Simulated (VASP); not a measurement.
Write the native input for VASP 6.6.1 that does the following.

```yaml
Task: single point
Functional: PBEsol
Potentials_or_basis: VASP PAW PBE potentials, release 64 (In_d, Ga_d, P, As)
Cutoff: 520 eV
k_mesh: 6 × 6 × 6
Occupations: gaussian, width 0.1 eV
Spin: no spin polarisation
Dipole_correction: no
Further_INCAR_settings: ALGO = Normal; EDIFF = 1e-06; NBANDS = 46
```

The structure of InGaAsP lies in POSCAR:

```
InGaAsP
1.0
    4.0764875573     -4.0496946844      0.0000000000
    4.0764875573      4.0496946844      0.0000000000
    0.0000000000      0.0000000000      5.8005880476
In Ga P As
2 2 2 2
Direct
    0.0000000000      0.0000000000      0.5091305267
    0.5000000000      0.5000000000      0.5091305267
    0.0000000000      0.5000000000     -0.0078889328
    0.5000000000      0.0000000000     -0.0078889328
    0.2500000000      0.2500000000      0.7698682621
    0.7500000000      0.7500000000      0.7698682621
    0.7500000000      0.2500000000      0.2288901439
    0.2500000000      0.7500000000      0.2288901439
```

These files were run (other wordings do the same):

INCAR

```
ALGO = Normal
EDIFF = 1E-6
ENCUT = 520
GGA = PS
ISIF = 2
ISMEAR = 0
LASPH = T
LCHARG = F
LREAL = F
LWAVE = F
NBANDS = 46
NELM = 60
PREC = Accurate
SIGMA = 0.1
```

KPOINTS

```
k-points
0
Gamma
  6 6 6
```

Potentials or basis: VASP PAW PBE potentials, release 64 (In_d, Ga_d, P, As).

Command:

```console
$ cat potpaw_PBE.64/In_d/POTCAR potpaw_PBE.64/Ga_d/POTCAR potpaw_PBE.64/P/POTCAR potpaw_PBE.64/As/POTCAR > POTCAR
$ mpirun -np 1 vasp_std > vasp.out
```

Results of the run:

- Pressure: 0.0 GPa
- Largest force: 0.014 eV/Å
- Band gap on the k mesh: 0.27 eV

Caveat: semilocal functionals underestimate gaps, and a narrow one can read as zero; the PAW data sets were made with another functional, which shifts forces and pressure a little; spin-orbit coupling is left out, which moves the levels of the heavy elements.

Run time: 5.6 min on 1 thread of Intel(R) Xeon(R) 6975P-C (Granite Rapids) (shared host), peak memory 0.6 GiB.
